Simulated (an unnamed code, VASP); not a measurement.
## Two plane-wave programs on AlRh

Contents of INCAR:

```
ALGO = Normal
EDIFF = 1E-7
EDIFFG = -0.002
ENCUT = 500
GGA_COMPAT = False
IBRION = 2
ISIF = 3
ISMEAR = 0
LASPH = True
LCHARG = False
LREAL = False
LWAVE = False
NELM = 120
NELMIN = 4
NSW = 100
PREC = Accurate
SIGMA = 0.1
```

KPOINTS

```
k-points
0
Gamma
  14 14 14
```

POSCAR

```
AlRh
1.0
    2.9600000000      0.0000000000      0.0000000000
    0.0000000000      2.9600000000      0.0000000000
    0.0000000000      0.0000000000      2.9600000000
Rh Al
1 1
Direct
    0.0000000000      0.0000000000      0.0000000000
    0.5000000000      0.5000000000      0.5000000000
```

Input for the unnamed code:

```yaml
crystal:
  lattice:
    - [2.96, 0.0, 0.0]
    - [0.0, 2.96, 0.0]
    - [0.0, 0.0, 2.96]
  atoms:
    - { symbol: Rh, position: [0.0, 0.0, 0.0] }
    - { symbol: Al, position: [0.5, 0.5, 0.5] }
basis:
  ecutwfc: 420
kpoints:
  mp_grid: { grid: [14, 14, 14] }
hamiltonian:
  xc: lda
  pseudopotentials: { kind: paw, paw: { folder: soft_1 } }
scf:
  occupations: { method: gaussian, width: 0.1 }
output:
  forces: true
  stress: true
  eigenvalues: true
relax:
  adjacent_minimum: "off"
  f_tol: 0.002
  max_steps: 80
  cell: { stress_tol: 0.02 }
```

Alike in both runs: task relaxation of cell and atoms; functional LDA; k mesh 14 × 14 × 14; occupations gaussian, width 0.1 eV; no spin polarisation.

|  | VASP | unnamed code |
| --- | --- | --- |
| version | VASP 6.6.1 | unnamed code |
| potentials or method | VASP PAW LDA potentials, release 64 (Rh_pv, Al), cutoff 500 eV | scalar-relativistic, plane waves, PAW |
| valence electrons in the cell | 18 | 20 |

|  | VASP | unnamed code | unnamed code less VASP |
| --- | --- | --- | --- |
| gap on the k mesh at the Fermi level, each at its own relaxed structure (eV) | none | none | - |
| relaxed volume (Å³/atom) | 12.85 | 12.82 | -0.039 |
| relaxed cell length with the largest relative difference (Å) | 2.951 | 2.948 | -0.0030 |

LDA's correlation is that of Perdew and Zunger in VASP and of Perdew and Wang (1992) in the unnamed code. A gap of «none» marks a metal or a gap that the smearing closes. VASP's potentials hold 18 valence electrons a cell and the unnamed code's 20, so a difference there can come from the potentials and not from the codes.

Time and hardware:

- unnamed code: 3.3 s of wall time on 4 threads of an Intel Xeon Platinum 8259CL (Skylake/Cascade Lake), started by `dft run input.yaml --threads 4 --pin off --max-ram 10240MiB --backend cpu --events-out ev --progress --plain --runs-dir out`.

Each run was timed once on a host shared with other jobs, which can slow it. The unnamed code's time covers its whole relaxation, of 4 steps. The unnamed code was a development build. These times show the scale of the cost.
